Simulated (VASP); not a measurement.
Runs of VASP 6.6.1 on Mg3CdS2. The structure is that of space group P6/mmm (No. 191), or close to it. The cells are those of the table. The cell was generated, and may not be a known phase.

| task | cell | k mesh | cutoff (eV) | gap on the mesh (eV) | pressure (GPa) | relaxed volume (Å³/atom) |
| --- | --- | --- | --- | --- | --- | --- |
| single point | a = 6.676, b = 6.676, c = 3.464 Å, angles 90.0, 90.0, 120.0°, 6 atoms | 6 × 6 × 10 | 520 | none | -0.1 | - |
| single point | a = 6.636, b = 6.636, c = 3.497 Å, angles 90.0, 90.0, 120.0°, 6 atoms | 6 × 6 × 8 | 520 | none | -0.1 | - |
| single point | a = 5.818, b = 5.818, c = 4.477 Å, angles 90.0, 90.0, 120.0°, 6 atoms | 3 × 3 × 4 | 520 | none | (a) | - |
| relaxation of cell and atoms | relaxed from a = 5.818, b = 5.818, c = 4.477 Å, angles 90.0, 90.0, 120.0°, 6 atoms | 6 × 6 × 8 | 600 | none | 0.0 | 22.19 |
| relaxation of cell and atoms | relaxed from a = 6.636, b = 6.636, c = 3.497 Å, angles 90.0, 90.0, 120.0°, 6 atoms | 6 × 6 × 10 | 600 | none | 0.0 | 22.20 |

Alike in all rows: level PBE; potentials or basis VASP PAW PBE potentials, release 64 (Mg, Cd, S); no spin polarisation; smearing gaussian 0.1 eV.

Q: Estimate the missing entries.

A: (a) -1.3.

Caveats: some runs use coarse meshes; a cell axis changed by over 15 % at a fixed basis, so the end point is rough (at least some runs).

A k mesh can miss the band edges, and the runs leave out spin-orbit coupling on Cd.

A gap of «none» marks levels without a gap at the run's occupations.

Wall time of the runs with 6 atoms in the input: PBE single point (3 runs), 32 s to 1.9 min each; PBE cell relaxation (2 runs), 4.6 to 6.8 min each. They ran on one MPI rank of Intel Xeon Platinum 8488C (Sapphire Rapids). Launch command: `mpirun -np 1 vasp_std > vasp.out`. The times give a sense of scale, and aren't a controlled comparison. The hosts were shared with other jobs, which can slow a run.
